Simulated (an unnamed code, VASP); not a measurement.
**One calculation of La2LuN3, two programs**

```xyz
6
Lattice="3.5593 0.0000 0.0000 0.0000 3.5593 0.0000 0.0000 0.0000 9.8508" Properties=species:S:1:pos:R:3 pbc="T T T"
La    1.7796    1.7796    2.4948
La    1.7796    1.7796    7.3560
Lu    0.0000    0.0000    0.0000
N     0.0000    0.0000    7.5866
N     0.0000    0.0000    2.2642
N     1.7796    1.7796    0.0000
```

Alike in both runs: task relaxation of cell and atoms; functional PBE; k mesh 6 × 6 × 2; occupations gaussian, width 0.1 eV; no spin polarisation.

|  | VASP | unnamed code |
| --- | --- | --- |
| version | VASP 6.6.1 | unnamed code |
| potentials or method | VASP PAW PBE potentials, release 64 (La, Lu, N) | scalar-relativistic, plane waves, PAW |
| plane-wave cutoff (eV) | 600 | 420 |
| valence electrons in the cell | 62 | 62 |

The unnamed code gave:

* gap on the k mesh at the Fermi level, each at its own relaxed structure (eV): none
* relaxed volume (Å³/atom): 20.80
* relaxed length of the cell vector where the two differ most in proportion (Å): 9.851

Task: What did VASP give for the same quantities?

Result: gap on the k mesh at the Fermi level, each at its own relaxed structure (eV): none; relaxed volume (Å³/atom): 20.83; relaxed length of the cell vector where the two differ most in proportion (Å): 9.885.

A gap of «none» marks a metal or a gap that the smearing closes.

Neither program's run includes spin-orbit coupling.

Time and hardware:

- unnamed code: 31 s of wall time on 1 thread of an Arm Neoverse N1, started by `dft run input.yaml --threads 1 --pin off --max-ram 2560MiB --backend cpu --events-out ev --progress --plain --runs-dir out`.

Each time is that of a single run on a host shared with other jobs, which can slow it. The unnamed code's time covers its whole relaxation, of 2 steps. The unnamed code was a development build. These times show the scale of the cost.
